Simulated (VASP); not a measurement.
**ZrO2: elastic constants with r2SCAN**

ZrO2:

```
CELL_PARAMETERS angstrom
0.00000 2.54464 2.54464
2.54464 0.00000 2.54464
2.54464 2.54464 0.00000
ATOMIC_POSITIONS crystal
Zr 0.00000 0.00000 0.00000
O 0.25000 0.25000 0.25000
O 0.75000 0.75000 0.75000
```

| Quantity | Value |
| --- | --- |
| Program | VASP 6.6.1 |
| Task | elastic constants |
| Functional | r2SCAN |
| Potentials or basis | VASP PAW PBE potentials, release 64 (Zr_sv, O) |
| Cutoff | 660 eV |
| k mesh | 8 × 8 × 8 |
| Occupations | gaussian, width 0.05 eV |
| Spin | no spin polarisation |
| Dipole correction | no |
| Ions in elastic constants | relaxed |
| Further INCAR settings | ALGO = Normal; EDIFF = 1e-08; NBANDS = 19; IBRION = 6; POTIM = 0.015; NSW = 1; ISIF = 3 |

The elastic constants C11, C12, C44 are 567, 105, 72 GPa, the voigt bulk modulus is 259 GPa and the highest phonon frequency at Γ, LO-TO splitting left out is 575 cm⁻¹.

Phonon frequencies in cm⁻¹ (negative: imaginary):
| q point | frequencies |
| --- | --- |
| (0.000, 0.000, 0.000) | 0 0 0 246 246 246 575 575 575 |

Elastic tensor in Voigt notation (GPa, in the Cartesian axes of the cell as first typed):
```
567 105 105   0   0   0
105 567 105   0   0   0
105 105 567   0   0   0
  0   0   0  72   0   0
  0   0   0   0  72   0
  0   0   0   0   0  72
```

Clamped-ion elastic tensor (GPa):
```
567 105 105   0   0   0
105 567 105   0   0   0
105 105 567   0   0   0
  0   0   0  96   0   0
  0   0   0   0  96   0
  0   0   0   0   0  96
```

Wall time 28 min on 4 MPI ranks on Intel(R) Xeon(R) Platinum 8488C (Sapphire Rapids) (shared host), peak memory 0.38 GiB a rank.

Caveat: the PAW data sets were made with another functional, which shifts forces and pressure a little.
